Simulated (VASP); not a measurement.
# SnO (P1) in VASP: further runs

Runs on SnO. Level: LDA. Tasks: single point.

All numbers are computed with VASP 6.6.1; they aren't measurements. Logs are shortened: lines on timing, memory, paths and dates and some standing lists are left out, and cuts for length are marked.

**1. The cell of the first run**

The typed cell holds 4 atoms: a = 3.355 Å, b = 5.674 Å, c = 4.222 Å, α = 90.00°, β = 90.00°, γ = 90.00°.

**2. Single point, LDA**

Contents of INCAR:

```
PREC = Accurate
ENCUT = 600
EDIFF = 1E-6
ISMEAR = 0
SIGMA = 0.01
LREAL = F
LASPH = T
NELM = 120
ALGO = Normal
ISIF = 2
LWAVE = F
LCHARG = F
NBANDS = 28
GGA_COMPAT = F
```

Contents of KPOINTS:

```
regular mesh
0
Gamma
  4 2 3
```

Contents of POSCAR:

```
SnO
1.0
    3.3550000000      0.0000000000      0.0000000000
    0.0000000000      5.6741000000      0.0000000000
    0.0000000000      0.0000000000      4.2219700000
Sn O
2 2
Direct
    0.9897387481      0.2248000000      0.5114100000
    0.5011400000      0.7638400000      0.0192900000
    0.0017100000      0.8917900000      0.7379200000
    0.4943800000      0.1090100000      0.2463000000
```

Potentials or basis: VASP PAW LDA potentials, release 64 (Sn_d, O).

Launch:

```console
$ cat potpaw_LDA.64/Sn_d/POTCAR potpaw_LDA.64/O/POTCAR > POTCAR
$ mpirun -np 1 vasp_std > vasp.out
```

OUTCAR:

```text
PREC = Accurate
   ENCUT = 600
   EDIFF = 1E-6
   ISMEAR = 0
   LREAL = F
   LASPH = T
   NELM = 120
   ISIF = 2

 ion  position               nearest neighbor table
   1  0.990  0.225  0.511-   4 2.11   3 2.12   4 2.13   2 3.72   2 3.76
   2  0.501  0.764  0.019-   3 2.18   4 2.18   3 2.18   1 3.72   1 3.76
   3  0.002  0.892  0.738-   1 2.12   2 2.18   2 2.18
   4  0.494  0.109  0.246-   1 2.11   1 2.13   2 2.18

  LATTYP: Found a simple orthorhombic cell.
 ALAT       =     3.3550000000
 B/A-ratio  =     1.2584113264
 C/A-ratio  =     1.6912369598

  Lattice vectors:

 A1 = (  -3.3550000000,   0.0000000000,   0.0000000000)
 A2 = (   0.0000000000,   0.0000000000,   4.2219700000)
 A3 = (   0.0000000000,   5.6741000000,   0.0000000000)

Analysis of symmetry for initial positions (statically):
=====================================================================
 Subroutine PRICEL returns:
 Original cell was already a primitive cell.

 Routine SETGRP: Setting up the symmetry group for a
 simple orthorhombic supercell.

 Subroutine GETGRP returns: Found  1 space group operations
 (whereof  1 operations were pure point group operations)
 out of a pool of  8 trial point group operations.

The static configuration has the point symmetry C_1 .

Analysis of symmetry for dynamics (positions and initial velocities):
=====================================================================
 Subroutine PRICEL returns:
 Original cell was already a primitive cell.

 Routine SETGRP: Setting up the symmetry group for a
 simple orthorhombic supercell.

 Subroutine GETGRP returns: Found  1 space group operations
 (whereof  1 operations were pure point group operations)
 out of a pool of  8 trial point group operations.

The dynamic configuration has the point symmetry C_1 .

 Subroutine INISYM returns: Found  1 space group operations
 (whereof  1 operations are pure point group operations),
 and found     1 'primitive' translations

----------------------------------------------------------------------------------------

                                     Primitive cell

  volume of cell :      80.3720

  direct lattice vectors                    reciprocal lattice vectors
     3.355000000  0.000000000  0.000000000     0.298062593  0.000000000  0.000000000
     0.000000000  5.674100000  0.000000000     0.000000000  0.176239404  0.000000000
     0.000000000  0.000000000  4.221970000     0.000000000  0.000000000  0.236856254

  length of vectors
     3.355000000  5.674100000  4.221970000     0.298062593  0.176239404  0.236856254

  position of ions in fractional coordinates (direct lattice)
     0.989738748  0.224800000  0.511410000
     0.501140000  0.763840000  0.019290000
     0.001710000  0.891790000  0.737920000
     0.494380000  0.109010000  0.246300000

  ion indices of the primitive-cell ions
   primitive index   ion index
                 1           1
                 2           2
                 3           3
                 4           4

----------------------------------------------------------------------------------------

 KPOINTS: regular mesh

Automatic generation of k-mesh.
 Grid dimensions read from file:
 generate k-points for:    4    2    3

 Generating k-lattice:

  Cartesian coordinates                     Fractional coordinates (reciprocal lattice)
     0.074515648  0.000000000  0.000000000     0.250000000  0.000000000  0.000000000
     0.000000000  0.088119702  0.000000000     0.000000000  0.500000000  0.000000000
     0.000000000  0.000000000  0.078952085     0.000000000  0.000000000  0.333333333

  Length of vectors
     0.074515648  0.088119702  0.078952085

  Shift w.r.t. Gamma in fractional coordinates (k-lattice)
     0.000000000  0.000000000  0.000000000

 Subroutine IBZKPT returns following result:
 ===========================================

 Found     14 irreducible k-points:

 Following reciprocal coordinates:
            Coordinates               Weight
  0.000000  0.000000  0.000000      1.000000
  0.250000  0.000000  0.000000      2.000000
  0.500000  0.000000  0.000000      1.000000
  0.000000  0.500000  0.000000      1.000000
  0.250000  0.500000  0.000000      2.000000
  0.500000  0.500000  0.000000      1.000000
  0.000000  0.000000  0.333333      2.000000
  0.250000  0.000000  0.333333      2.000000
  0.250000  0.000000 -0.333333      2.000000
  0.500000  0.000000  0.333333      2.000000
  0.000000  0.500000  0.333333      2.000000
  0.250000  0.500000  0.333333      2.000000
  0.250000  0.500000 -0.333333      2.000000
  0.500000  0.500000  0.333333      2.000000
   k-points           NKPTS =     14   k-points in BZ     NKDIM =     14   number of bands    NBANDS=     28
   number of dos      NEDOS =    301   number of ions     NIONS =      4
   total plane-waves  NPLWV =  48384
   dimension x,y,z NGX =    28 NGY =   48 NGZ =   36
   dimension x,y,z NGXF=    56 NGYF=   96 NGZF=   72
   ions per type =               2   2
   NGX,Y,Z   is equivalent  to a cutoff of  13.87, 14.06, 14.18 a.u.
   NGXF,Y,Z  is equivalent  to a cutoff of  27.75, 28.13, 28.35 a.u.
 SYSTEM =  unknown system
   PREC   = accura    normal or accurate (medium, high low for compatibility)
   ISTART =      0    job   : 0-new  1-cont  2-samecut
   ICHARG =      2    charge: 1-file 2-atom 10-const
   ISPIN  =      1    spin polarized calculation?
   LNONCOLLINEAR =      F non collinear calculations
   LSORBIT =      F    spin-orbit coupling
   LASPH  =      T    aspherical Exc in radial PAW
   ENCUT  =  600.0 eV  44.10 Ry    6.64 a.u.   6.70 11.33  8.43*2*pi/ulx,y,z
   NELM   =    120;   NELMIN=  2; NELMDL= -5     # of ELM steps
   EDIFF  = 0.1E-05   stopping-criterion for ELM
   LREAL  =      F    real-space projection
   EDIFFG = 0.1E-04   stopping-criterion for IOM
   NSW    =      0    number of steps for IOM
   IBRION =     -1    ionic relax: 0-MD 1-quasi-New 2-CG
   NFREE  =      0    steps in history (QN), initial steepest desc. (CG)
   ISIF   =      2    stress and relaxation
   ISYM   =      2    0-nonsym 1-usesym 2-fastsym
   POTIM  = 0.5000    time-step for ionic-motion
   TEBEG  =    0.0;   TEEND  =   0.0 temperature during run
   PSTRESS=    0.0 pullay stress
   NELECT =      40.0000    total number of electrons
   NUPDOWN=      -1.0000    fix difference up-down
   EMIN   =  10.00;   EMAX   =-10.00  energy-range for DOS
   EFERMI =   0.00;   METHOD = LEGACY
   ISMEAR =     0;   SIGMA  =   0.01  broadening in eV -4-tet -1-fermi 0-gaus
   EFERMI_NEDOS =   21; number of points for ismear=-14 and -15
   IALGO  =     38    algorithm
   IMIX   =      4    mixing-type and parameters
     AMIX     =   0.40;   BMIX     =  1.00
     AMIX_MAG =   1.60;   BMIX_MAG =  1.00
  volume/ion in A,a.u.               =      20.09       135.59
  Fermi-wavevector in a.u.,A,eV,Ry     =   1.297358  2.451652 22.900491  1.683139
  Thomas-Fermi vector in A             =   2.428756
   LORBIT       =      0    0 simple, 1 ext, 2 COOP (PROOUT), +10 PAW based schemes
   GGA     = CA    functional components
   LHFCALC =     F    Hartree Fock is set to
   AEXX    =    0.0000 exact exchange contribution
   IVDW    =     0    specifies the selected vdW correction
   LEPSILON=     F    determine dielectric tensor
   LRPA    =     F    only Hartree local field effects (RPA)
 non-spin polarized calculation
 Gauss-broadening in eV      SIGMA  =   0.01
  energy-cutoff  :      600.00
  volume of cell :       80.37
 maximum number of plane-waves:      2719
 NGX is ok and might be reduce to    28

 number of electron      39.9999997 magnetization

 Free energy of the ion-electron system (eV)
  ---------------------------------------------------
  ext. energy  EPLUGINS =         0.00000000
  ---------------------------------------------------
  free energy    TOTEN  =       -25.18585714 eV

  energy without entropy =      -25.18585714  energy(sigma->0) =      -25.18585714

 E-fermi :   4.6256     XC(G=0):  -9.9589

 val. band max:        4.5558211722   @ k =   0.0000   0.0000   0.0000
 cond. band min:       6.1684795424   @ k =   0.0000   0.5000   0.3333
 fundamental gap:      1.6126583701
 Fermi energy:         4.6255804259

 k-point     1 :       0.0000    0.0000    0.0000
  band No.  band energies     occupation
      1     -16.5780      2.00000
      2     -16.2748      2.00000
      3     -16.1965      2.00000
      4     -16.1691      2.00000
      5     -16.1203      2.00000
      6     -16.1100      2.00000
[... 20 lines left out ...]
     27      13.1496      0.00000
     28      13.6978      0.00000

 k-point     2 :       0.2500    0.0000    0.0000
  band No.  band energies     occupation
      1     -16.5615      2.00000
      2     -16.3426      2.00000
      3     -16.2044      2.00000
      4     -16.1525      2.00000
      5     -16.1432      2.00000
      6     -16.1082      2.00000
[... 20 lines left out ...]
     27      12.7723      0.00000
     28      14.0048      0.00000

 k-point     3 :       0.5000    0.0000    0.0000
  band No.  band energies     occupation
      1     -16.5362      2.00000
      2     -16.5264      2.00000
      3     -16.1842      2.00000
      4     -16.1600      2.00000
      5     -16.1474      2.00000
      6     -16.0706      2.00000
[... 20 lines left out ...]
     27      13.7261      0.00000
     28      13.8098      0.00000

 k-point     4 :       0.0000    0.5000    0.0000
  band No.  band energies     occupation
      1     -16.5704      2.00000
      2     -16.2769      2.00000
      3     -16.1960      2.00000
      4     -16.1684      2.00000
      5     -16.1172      2.00000
      6     -16.1082      2.00000
[... 20 lines left out ...]
     27      13.9804      0.00000
     28      14.6038      0.00000

 k-point     5 :       0.2500    0.5000    0.0000
  band No.  band energies     occupation
      1     -16.5614      2.00000
      2     -16.3439      2.00000
      3     -16.2048      2.00000
      4     -16.1548      2.00000
      5     -16.1402      2.00000
      6     -16.1033      2.00000
[... 20 lines left out ...]
     27      13.3184      0.00000
     28      14.5396      0.00000

 k-point     6 :       0.5000    0.5000    0.0000
  band No.  band energies     occupation
      1     -16.5415      2.00000
      2     -16.5314      2.00000
      3     -16.1858      2.00000
      4     -16.1587      2.00000
      5     -16.1407      2.00000
      6     -16.0734      2.00000
[... 20 lines left out ...]
     27      12.9076      0.00000
     28      13.1158      0.00000

 k-point     7 :       0.0000    0.0000    0.3333
  band No.  band energies     occupation
      1     -16.5166      2.00000
      2     -16.3476      2.00000
      3     -16.1993      2.00000
      4     -16.1953      2.00000
      5     -16.1176      2.00000
      6     -16.1103      2.00000
[... 20 lines left out ...]
     27      14.3661      0.00000
     28      15.9803      0.00000

 k-point     8 :       0.2500    0.0000    0.3333
  band No.  band energies     occupation
      1     -16.5248      2.00000
      2     -16.4217      2.00000
      3     -16.2007      2.00000
      4     -16.1688      2.00000
      5     -16.1444      2.00000
      6     -16.1033      2.00000
[... 20 lines left out ...]
     27      14.0983      0.00000
     28      14.7179      0.00000

 k-point     9 :       0.2500    0.0000   -0.3333
  band No.  band energies     occupation
      1     -16.5289      2.00000
      2     -16.4171      2.00000
      3     -16.2013      2.00000
      4     -16.1684      2.00000
      5     -16.1450      2.00000
      6     -16.1031      2.00000
[... 20 lines left out ...]
     27      14.1281      0.00000
     28      14.7202      0.00000

 k-point    10 :       0.5000    0.0000    0.3333
  band No.  band energies     occupation
      1     -16.5572      2.00000
      2     -16.5472      2.00000
      3     -16.1950      2.00000
      4     -16.1614      2.00000
      5     -16.1413      2.00000
      6     -16.0678      2.00000
[... 20 lines left out ...]
     27      13.4000      0.00000
     28      13.6022      0.00000

 k-point    11 :       0.0000    0.5000    0.3333
  band No.  band energies     occupation
      1     -16.5133      2.00000
      2     -16.3503      2.00000
      3     -16.1999      2.00000
      4     -16.1956      2.00000
      5     -16.1183      2.00000
      6     -16.1130      2.00000
[... 20 lines left out ...]
     27      14.2634      0.00000
     28      14.5666      0.00000

 k-point    12 :       0.2500    0.5000    0.3333
  band No.  band energies     occupation
      1     -16.5216      2.00000
      2     -16.4167      2.00000
      3     -16.2019      2.00000
      4     -16.1673      2.00000
      5     -16.1462      2.00000
      6     -16.1039      2.00000
[... 20 lines left out ...]
     27      14.6203      0.00000
     28      14.8095      0.00000

 k-point    13 :       0.2500    0.5000   -0.3333
  band No.  band energies     occupation
      1     -16.5254      2.00000
      2     -16.4121      2.00000
      3     -16.2025      2.00000
      4     -16.1661      2.00000
      5     -16.1475      2.00000
      6     -16.1035      2.00000
[... 20 lines left out ...]
     27      14.6400      0.00000
     28      14.7767      0.00000

 k-point    14 :       0.5000    0.5000    0.3333
  band No.  band energies     occupation
      1     -16.5526      2.00000
      2     -16.5417      2.00000
      3     -16.1907      2.00000
      4     -16.1598      2.00000
      5     -16.1430      2.00000
      6     -16.0681      2.00000
[... 20 lines left out ...]
     27      14.3926      0.00000
     28      14.4849      0.00000

------------------------ aborting loop because EDIFF is reached ----------------------------------------

  FORCE on cell =-STRESS in cart. coord.  units (eV):
  Direction    XX          YY          ZZ          XY          YZ          ZX
  --------------------------------------------------------------------------------------
  -------------------------------------------------------------------------------------
  Total       -2.6944036     -2.2645873     -2.0523330      0.2113930      0.1823373      0.1089056
  in kB      -53.7116610    -45.1434768    -40.9122861      4.2140200      3.6348075      2.1709814
  external PRESSURE =     -46.5891413 kB  Pullay stress =       0.0000000 kB

 VOLUME and BASIS-vectors are now :
 -----------------------------------------------------------------------------
  energy-cutoff  :      600.00
  volume of cell :       80.37
      direct lattice vectors                 reciprocal lattice vectors
     3.355000000  0.000000000  0.000000000     0.298062593  0.000000000  0.000000000
     0.000000000  5.674100000  0.000000000     0.000000000  0.176239404  0.000000000
     0.000000000  0.000000000  4.221970000     0.000000000  0.000000000  0.236856254

 POSITION                                       TOTAL-FORCE (eV/Angst)
 -----------------------------------------------------------------------------------
      3.32057      1.27554      2.15916         0.135318     -0.055235      0.146189
      1.68132      4.33410      0.08144        -0.021611      0.799975     -0.345574
      0.00574      5.06011      3.11548        -0.073032     -0.142122      0.436098
      1.65864      0.61853      1.03987        -0.040675     -0.602618     -0.236712
 -----------------------------------------------------------------------------------
    total drift:                               -0.000520      0.000418      0.000069

  FREE ENERGIE OF THE ION-ELECTRON SYSTEM (eV)
  ---------------------------------------------------
  free  energy   TOTEN  =       -25.1858571418 eV

  energy  without entropy=      -25.1858571418  energy(sigma->0) =      -25.18585714
```

Run time: 32 s. Hardware: 1 thread of Intel Xeon 8481C, shared host; peak memory 0.19 GiB.

Results:

- Free energy: -25.1859 eV
- Pressure: -4.7 GPa
- Largest force: 0.872 eV/Å
- Band gap on the k mesh: 1.61 eV (least direct gap 2.39 eV)

Forces in eV/Å, atoms in the order of the input:
```
Sn   0.135 -0.055  0.146
Sn  -0.022  0.800 -0.346
O   -0.073 -0.142  0.436
O   -0.041 -0.603 -0.237
```

Caveat: the k points lie up to 0.55 Å⁻¹ apart; spin-orbit coupling is left out, which moves the levels of the heavy elements. A k mesh can miss the band edges.

**3. Single point, LDA**

Contents of INCAR:

```
SYSTEM = SnO
PREC = Accurate
ENCUT = 600
EDIFF = 1E-6
ISMEAR = 0
SIGMA = 0.01
LREAL = .FALSE.
LASPH = .TRUE.
NELM = 120
ALGO = Normal
ISIF = 2
LWAVE = .FALSE.
LCHARG = .FALSE.
GGA = CA
NBANDS = 28
GGA_COMPAT = .FALSE.
```

Contents of KPOINTS:

```
Automatic mesh
0
G
  4 2 3
  0 0 0
```

Changes to POSCAR since step 2:

```diff
@@ -8,3 +8,3 @@
 Direct
-    0.9897387481      0.2248000000      0.5114100000
+    1.0016612519      0.2248000000      0.5114100000
     0.5011400000      0.7638400000      0.0192900000
```

Potentials or basis: VASP PAW LDA potentials, release 64 (Sn_d, O).

Launch:

```console
$ cat potpaw_LDA.64/Sn_d/POTCAR potpaw_LDA.64/O/POTCAR > POTCAR
$ mpirun -np 1 vasp_std > vasp.out
```

Wall time 30 s (1 thread of Intel Xeon 8481C, shared host); peak memory 0.19 GiB.

Results (log left out):

```yaml
Free_energy: -25.1856 eV
Pressure: -4.6 GPa
Largest_force: 0.872 eV/Å
Band_gap_on_the_k_mesh: 1.61 eV (least direct gap 2.39 eV)
```

Forces on the atoms (eV/Å):
```
Sn  -0.150 -0.052  0.150
Sn  -0.012  0.801 -0.345
O   -0.042 -0.144  0.437
O    0.204 -0.605 -0.242
```

Stress tensor (GPa, compression positive):
```
-5.35 -0.05 -0.29
-0.05 -4.51  0.37
-0.29  0.37 -4.08
```

Levels at points of the mesh, in eV from the valence-band top:
```
           k point  band 16  band 17  band 18  band 19  band 20  band 21  band 22  band 23  band 24  band 25
(0.00, 0.00, 0.00)    -3.93    -3.54    -2.71    -2.09     0.00     2.54     3.08     5.64     5.93     7.75
(0.50, 0.00, 0.00)    -4.52    -2.66    -2.60    -1.36    -1.14     2.32     2.79     5.29     5.60     6.26
(0.00, 0.50, 0.00)    -4.07    -3.90    -2.73    -1.65    -1.36     3.21     3.85     4.75     4.91     6.82
(0.50, 0.50, 0.00)    -4.38    -2.72    -2.68    -1.03    -0.80     1.72     1.99     6.05     6.36     6.94
```

Caveat: the k points lie up to 0.55 Å⁻¹ apart; spin-orbit coupling is left out, which moves the levels of the heavy elements. A k mesh can miss the band edges.
